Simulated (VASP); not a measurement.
Write the native input for VASP 6.6.1 that does the following.

* Task: single point
* Functional: r2SCAN
* Potentials or basis: VASP PAW PBE potentials, release 64 (Fe)
* Cutoff: 520 eV
* k mesh: 13 × 13 × 13
* Occupations: fermi-dirac, width 0.1 eV
* Spin: no spin polarisation
* Dipole correction: no
* Further INCAR settings: ALGO = Normal; EDIFF = 1e-06; NBANDS = 15

Fe:

```xyz
2
Lattice="0.0000 2.4986 2.4986 2.4986 0.0000 2.4986 2.4986 2.4986 0.0000" Properties=species:S:1:pos:R:3 pbc="T T T"
Fe    0.6246    0.6246    0.6246
Fe    4.3725    4.3725    4.3725
```

This cell differs from its parent crystal: volume scaled by 1.12.

The input as run:

POSCAR

```
Fe
1.0
    0.0000000000      2.4985919589      2.4985919589
    2.4985919589      0.0000000000      2.4985919589
    2.4985919589      2.4985919589      0.0000000000
Fe
2
Direct
    0.1250000000      0.1250000000      0.1250000000
    0.8750000000      0.8750000000      0.8750000000
```

INCAR.step1

```
SYSTEM = Fe
ALGO     = Normal         ! electronic algorithm
EDIFF    = 1E-4           ! SCF threshold, eV
ENCUT    = 520            ! plane-wave cutoff, eV
GGA      = PE             ! functional
ISMEAR   = -1             ! smearing method
LASPH    = .TRUE.         ! aspherical terms in the spheres
LCHARG   = .FALSE.        ! write CHGCAR
LREAL    = .FALSE.        ! projectors in reciprocal space
LWAVE    = .TRUE.         ! write WAVECAR
NBANDS   = 15             ! bands
NELM     = 100            ! most SCF steps
PREC     = Accurate       ! precision mode
SIGMA    = 0.1            ! smearing width, eV
```

INCAR.step2

```
SYSTEM = Fe
ALGO     = Normal         ! electronic algorithm
EDIFF    = 1E-6           ! SCF threshold, eV
ENCUT    = 520            ! plane-wave cutoff, eV
ISIF     = 2              ! what is computed and relaxed
ISMEAR   = -1             ! smearing method
ISTART   = 1            
LASPH    = .TRUE.         ! aspherical terms in the spheres
LCHARG   = .FALSE.        ! write CHGCAR
LMIXTAU  = .TRUE.       
LREAL    = .FALSE.        ! projectors in reciprocal space
LWAVE    = .FALSE.        ! write WAVECAR
METAGGA  = R2SCAN         ! meta-GGA
NBANDS   = 15             ! bands
NELM     = 100            ! most SCF steps
PREC     = Accurate       ! precision mode
SIGMA    = 0.1            ! smearing width, eV
```

KPOINTS

```
k-points
0
G
  13 13 13
  0 0 0
```

Potentials or basis: VASP PAW PBE potentials, release 64 (Fe).

The run is started by

```sh
$ cat potpaw_PBE.64/Fe/POTCAR > POTCAR
$ cp INCAR.step1 INCAR
$ mpirun -np 1 vasp_std > vasp.out
$ cp INCAR.step2 INCAR
$ mpirun -np 1 vasp_std > vasp.out
```

It gave:

```json
{"Pressure": "-15.6 GPa", "Band gap on the k mesh": "zero (band 8 reaches 3.25 eV, above the bottom of band 9 at 2.54 eV)"}
```

Caveat: the PAW data sets were made with another functional, which shifts forces and pressure a little; the run has no spin polarisation.

It took 95 s on 1 thread of Intel(R) Xeon(R) 6975P-C (Granite Rapids), with other jobs on the host, peak memory 0.17 GiB.
